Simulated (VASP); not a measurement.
# Os (Pm-3n) in VASP: notebook, part 2 of 2

VASP 6.6.1.

## 4. Relaxation of cell and atoms, r2SCAN

This run uses another cell than the first one, of 13.99 Å³/atom.

File POSCAR:

```
Os
1.0
    4.8192990678      0.0000000000      0.0000000000
    0.0000000000      4.8192990678      0.0000000000
    0.0000000000      0.0000000000      4.8192990678
Os
8
Direct
    0.0000000000      0.0000000000      0.0000000000
    0.5000000000      0.5000000000      0.5000000000
    0.2500000000      0.0000000000      0.5000000000
    0.7500000000      0.0000000000      0.5000000000
    0.5000000000      0.2500000000      0.0000000000
    0.5000000000      0.7500000000      0.0000000000
    0.0000000000      0.5000000000      0.2500000000
    0.0000000000      0.5000000000      0.7500000000
```

File INCAR.step1:

```
SYSTEM = Os
PREC = Accurate
ENCUT = 600
ISMEAR = -1
SIGMA = 0.1
LREAL = .FALSE.
LASPH = .TRUE.
NELM = 100
GGA = PE
ALGO = Normal
EDIFF = 1E-4
LWAVE = .TRUE.
LCHARG = .FALSE.
```

File INCAR.step2:

```
SYSTEM = Os
PREC = Accurate
ENCUT = 600
EDIFF = 1E-6
ISMEAR = -1
SIGMA = 0.1
LREAL = .FALSE.
LASPH = .TRUE.
NELM = 100
ALGO = Normal
ISIF = 3
LWAVE = .FALSE.
LCHARG = .FALSE.
METAGGA = R2SCAN
LMIXTAU = .TRUE.
IBRION = 2
NSW = 80
EDIFFG = -0.01
ISTART = 1
```

File KPOINTS:

```
Automatic mesh
0
G
  5 5 5
  0 0 0
```

Potentials or basis: VASP PAW PBE potentials, release 64 (Os).

The run is started by

```sh
$ cat potpaw_PBE.64/Os/POTCAR > POTCAR
$ cp INCAR.step1 INCAR
$ mpirun -np 1 vasp_std > vasp.out
$ cp INCAR.step2 INCAR
$ mpirun -np 1 vasp_std > vasp.out
```

OUTCAR:

```text
SYSTEM = Os
   PREC = Accurate
   ENCUT = 600
   EDIFF = 1E-6
   ISMEAR = -1
   LREAL = .FALSE.
   LASPH = .TRUE.
   NELM = 100
   ISIF = 3
   METAGGA = R2SCAN
   IBRION = 2
   NSW = 80
   EDIFFG = -0.01
   ISTART = 1

 ion  position               nearest neighbor table
   1  0.000  0.000  0.000-   3 2.69   4 2.69   5 2.69   6 2.69   7 2.69   8 2.69   3 2.69   4 2.69
                             7 2.69   8 2.69   5 2.69   6 2.69
   2  0.500  0.500  0.500-   3 2.69   4 2.69   5 2.69   6 2.69   7 2.69   8 2.69   5 2.69   6 2.69
                             3 2.69   4 2.69   7 2.69   8 2.69
   3  0.250  0.000  0.500-   4 2.41   4 2.41   1 2.69   1 2.69   2 2.69   2 2.69   5 2.95   6 2.95
                             6 2.95   5 2.95   8 2.95   7 2.95   8 2.95   7 2.95
   4  0.750  0.000  0.500-   3 2.41   3 2.41   1 2.69   1 2.69   2 2.69   2 2.69   5 2.95   6 2.95
                             6 2.95   5 2.95   8 2.95   7 2.95   8 2.95   7 2.95
   5  0.500  0.250  0.000-   6 2.41   6 2.41   1 2.69   2 2.69   2 2.69   1 2.69   3 2.95   4 2.95
                             3 2.95   4 2.95   8 2.95   7 2.95   7 2.95   8 2.95
   6  0.500  0.750  0.000-   5 2.41   5 2.41   1 2.69   2 2.69   2 2.69   1 2.69   3 2.95   4 2.95
                             3 2.95   4 2.95   8 2.95   7 2.95   7 2.95   8 2.95
   7  0.000  0.500  0.250-   8 2.41   8 2.41   1 2.69   2 2.69   1 2.69   2 2.69   3 2.95   4 2.95
                             5 2.95   3 2.95   4 2.95   6 2.95   5 2.95   6 2.95
   8  0.000  0.500  0.750-   7 2.41   7 2.41   1 2.69   2 2.69   1 2.69   2 2.69   3 2.95   4 2.95
                             5 2.95   3 2.95   4 2.95   6 2.95   5 2.95   6 2.95

  LATTYP: Found a simple cubic cell.
 ALAT       =     4.8192990678

  Lattice vectors:

 A1 = (   4.8192990678,   0.0000000000,   0.0000000000)
 A2 = (   0.0000000000,   4.8192990678,   0.0000000000)
 A3 = (   0.0000000000,   0.0000000000,   4.8192990678)

Analysis of symmetry for initial positions (statically):
=====================================================================
 Subroutine PRICEL returns:
 Original cell was already a primitive cell.

 Routine SETGRP: Setting up the symmetry group for a
 simple cubic supercell.

 Subroutine GETGRP returns: Found 48 space group operations
 (whereof 24 operations were pure point group operations)
 out of a pool of 48 trial point group operations.

The static configuration has the point symmetry T_h .
 The point group associated with its full space group is O_h .

Analysis of symmetry for dynamics (positions and initial velocities):
=====================================================================
 Subroutine PRICEL returns:
 Original cell was already a primitive cell.

 Routine SETGRP: Setting up the symmetry group for a
 simple cubic supercell.

 Subroutine GETGRP returns: Found 48 space group operations
 (whereof 24 operations were pure point group operations)
 out of a pool of 48 trial point group operations.

The dynamic configuration has the point symmetry T_h .
 The point group associated with its full space group is O_h .

 Subroutine INISYM returns: Found 48 space group operations
 (whereof 24 operations are pure point group operations),
 and found     1 'primitive' translations

----------------------------------------------------------------------------------------

                                     Primitive cell

  volume of cell :     111.9313

  direct lattice vectors                    reciprocal lattice vectors
     4.819299068  0.000000000  0.000000000     0.207499055  0.000000000  0.000000000
     0.000000000  4.819299068  0.000000000     0.000000000  0.207499055  0.000000000
     0.000000000  0.000000000  4.819299068     0.000000000  0.000000000  0.207499055

  length of vectors
     4.819299068  4.819299068  4.819299068     0.207499055  0.207499055  0.207499055

[... 48 lines left out ...]
            Coordinates               Weight
  0.000000  0.000000  0.000000      1.000000
  0.200000  0.000000  0.000000      6.000000
  0.400000  0.000000  0.000000      6.000000
  0.200000  0.200000  0.000000     12.000000
  0.400000  0.200000  0.000000     24.000000
  0.400000  0.400000  0.000000     12.000000
  0.200000  0.200000  0.200000      8.000000
  0.400000  0.200000  0.200000     24.000000
  0.400000  0.400000  0.200000     24.000000
  0.400000  0.400000  0.400000      8.000000
   k-points           NKPTS =     10   k-points in BZ     NKDIM =     10   number of bands    NBANDS=     38
   number of dos      NEDOS =    301   number of ions     NIONS =      8
   total plane-waves  NPLWV =  64000
   dimension x,y,z NGX =    40 NGY =   40 NGZ =   40
   dimension x,y,z NGXF=    80 NGYF=   80 NGZF=   80
   ions per type =               8
   NGX,Y,Z   is equivalent  to a cutoff of  13.80, 13.80, 13.80 a.u.
   NGXF,Y,Z  is equivalent  to a cutoff of  27.60, 27.60, 27.60 a.u.
 SYSTEM =  Os
   PREC   = accura    normal or accurate (medium, high low for compatibility)
   ISTART =      1    job   : 0-new  1-cont  2-samecut
   ICHARG =      0    charge: 1-file 2-atom 10-const
   ISPIN  =      1    spin polarized calculation?
   LNONCOLLINEAR =      F non collinear calculations
   LSORBIT =      F    spin-orbit coupling
   LASPH  =      T    aspherical Exc in radial PAW
   ENCUT  =  600.0 eV  44.10 Ry    6.64 a.u.   9.63  9.63  9.63*2*pi/ulx,y,z
   NELM   =    100;   NELMIN=  2; NELMDL=  0     # of ELM steps
   EDIFF  = 0.1E-05   stopping-criterion for ELM
   LREAL  =      F    real-space projection
   EDIFFG = -.1E-01   stopping-criterion for IOM
   NSW    =     80    number of steps for IOM
   IBRION =      2    ionic relax: 0-MD 1-quasi-New 2-CG
   NFREE  =      1    steps in history (QN), initial steepest desc. (CG)
   ISIF   =      3    stress and relaxation
   ISYM   =      2    0-nonsym 1-usesym 2-fastsym
   POTIM  = 0.5000    time-step for ionic-motion
   TEBEG  =    0.0;   TEEND  =   0.0 temperature during run
   PSTRESS=    0.0 pullay stress
   NELECT =      64.0000    total number of electrons
   NUPDOWN=      -1.0000    fix difference up-down
   EMIN   =  10.00;   EMAX   =-10.00  energy-range for DOS
   EFERMI =   0.00;   METHOD = LEGACY
   ISMEAR =    -1;   SIGMA  =   0.10  broadening in eV -4-tet -1-fermi 0-gaus
   EFERMI_NEDOS =   21; number of points for ismear=-14 and -15
   IALGO  =     38    algorithm
   IMIX   =      4    mixing-type and parameters
     AMIX     =   0.40;   BMIX     =  1.00
     AMIX_MAG =   1.60;   BMIX_MAG =  1.00
  volume/ion in A,a.u.               =      13.99        94.42
  Fermi-wavevector in a.u.,A,eV,Ry     =   1.358786  2.567733 25.120415  1.846298
  Thomas-Fermi vector in A             =   2.485589
   LORBIT       =      0    0 simple, 1 ext, 2 COOP (PROOUT), +10 PAW based schemes
   METAGGA = R2SCAN    functional components
   LHFCALC =     F    Hartree Fock is set to
   AEXX    =    0.0000 exact exchange contribution
   IVDW    =     0    specifies the selected vdW correction
   LEPSILON=     F    determine dielectric tensor
   LRPA    =     F    only Hartree local field effects (RPA)
 conjugate gradient relaxation of ions
 non-spin polarized calculation
  energy-cutoff  :      600.00
  volume of cell :      111.93
 maximum number of plane-waves:      3763
 NGX is ok and might be reduce to    40

--------------------------------------- Ionic step        1  -------------------------------------------

 number of electron      63.9999994 magnetization

 Free energy of the ion-electron system (eV)
  ---------------------------------------------------
  ext. energy  EPLUGINS =         0.00000000
  ---------------------------------------------------
  free energy    TOTEN  =      -418.80154019 eV

  energy without entropy =     -418.51406218  energy(sigma->0) =     -418.65780119

------------------------ aborting loop because EDIFF is reached ----------------------------------------

  FORCE on cell =-STRESS in cart. coord.  units (eV):
  Direction    XX          YY          ZZ          XY          YZ          ZX
  --------------------------------------------------------------------------------------
  -------------------------------------------------------------------------------------
  Total       11.9170322     11.9170322     11.9170322     -0.0000000     -0.0000000      0.0000000
  in kB      170.5795881    170.5795881    170.5795881     -0.0000000     -0.0000000      0.0000000
  external PRESSURE =     170.5795881 kB  Pullay stress =       0.0000000 kB
[... 113 lines left out ...]
--------------------------------------- Ionic step        4  -------------------------------------------

 number of electron      63.9999990 magnetization

 Free energy of the ion-electron system (eV)
  ---------------------------------------------------
  ext. energy  EPLUGINS =         0.00000000
  ---------------------------------------------------
  free energy    TOTEN  =      -419.03252475 eV

  energy without entropy =     -418.72675014  energy(sigma->0) =     -418.87963745

 E-fermi :   8.9099     XC(G=0): -15.0926

 val. band max:        8.8638339256   @ k =   0.4000   0.4000   0.0000
 cond. band min:       9.0188052122   @ k =   0.2000   0.2000   0.0000
 fundamental gap:      0.1549712866
 Fermi energy:         8.9098971748

 k-point     1 :       0.0000    0.0000    0.0000
  band No.  band energies     occupation
      1      -2.3916      2.00000
      2       0.7882      2.00000
      3       0.7882      2.00000
      4       2.1348      2.00000
      5       2.4068      2.00000
      6       2.4068      2.00000
[... 434 lines left out ...]
  FREE ENERGIE OF THE ION-ELECTRON SYSTEM (eV)
  ---------------------------------------------------
  free  energy   TOTEN  =      -419.0325247547 eV

  energy  without entropy=     -418.7267501380  energy(sigma->0) =     -418.87963745

 reached required accuracy - stopping structural energy minimisation
```

Wall time 7.7 min (1 thread of Intel Xeon 8481C, shared host); peak memory 0.29 GiB.

What came out:

- Free energy: -419.0325 eV
- Relaxed volume: 14.56 Å³/atom
- Relaxed cell: a = 4.884 Å, b = 4.884 Å, c = 4.884 Å, α = 90.00°, β = 90.00°, γ = 90.00°
- Space group after relaxing (to 0.1 Å): Pm-3n (No. 223)
- Energy gained by relaxing: 28.9 meV/atom
- Ionic steps: 4
- Pressure after relaxing: -0.1 GPa
- Band gap on the k mesh: zero (bands 32 and 33 overlap by 0.55 eV)

The path:
| step | energy change (eV) | largest force (eV/Å) | pressure (GPa) | volume (Å³) |
| --- | --- | --- | --- | --- |
| 1 | 0.0000 | 0.0000 | 17.06 | 111.93 |
| 2 | 3.2156 | 0.0000 | -43.64 | 137.84 |
| 3 | -0.2295 | 0.0000 | -1.24 | 116.83 |
| 4 | -0.2310 | 0.0000 | -0.09 | 116.48 |

Final structure:
```
CELL_PARAMETERS angstrom
4.88371 0.00000 0.00000
0.00000 4.88371 0.00000
0.00000 0.00000 4.88371
ATOMIC_POSITIONS crystal
Os 0.00000 0.00000 0.00000
Os 0.50000 0.50000 0.50000
Os 0.25000 0.00000 0.50000
Os 0.75000 0.00000 0.50000
Os 0.50000 0.25000 0.00000
Os 0.50000 0.75000 0.00000
Os 0.00000 0.50000 0.25000
Os 0.00000 0.50000 0.75000
```

Levels at points of the mesh, in eV from the Fermi level:
| k point | band 28 | band 29 | band 30 | band 31 | band 32 | band 33 | band 34 | band 35 | band 36 | band 37 |
| --- | --- | --- | --- | --- | --- | --- | --- | --- | --- | --- |
| (0.00, 0.00, 0.00) | -0.83 | -0.69 | -0.69 | -0.69 | -0.40 | -0.40 | 0.49 | 0.49 | 1.48 | 1.48 |

Caveat: the PAW data sets were made with another functional, which shifts forces and pressure a little; spin-orbit coupling is left out, which moves the levels of the heavy elements.

## 5. Summary

```tsv
task	cell	k mesh	cutoff (eV)	gap on the mesh (eV)	pressure (GPa)
single point	a = 4.879 Å, 8 atoms	5 × 5 × 5	520	none	1.1
single point	a = 4.879 Å, 8 atoms	7 × 7 × 7	520	none	0.6
relaxation of cell and atoms	relaxed from a = 4.819 Å, 8 atoms	5 × 5 × 5	600	none	-0.1
```

Alike in all rows: level r2SCAN; potentials or basis VASP PAW PBE potentials, release 64 (Os); no spin polarisation; smearing fermi-dirac 0.1 eV.

Caveats: the PAW data sets were made with another functional, which shifts forces and pressure a little; spin-orbit coupling is left out, which moves the levels of the heavy elements.

Absolute energies hang on the potentials; compare differences alone.

The gap in the log of VASP goes by the Fermi energy; the results here count the filled bands.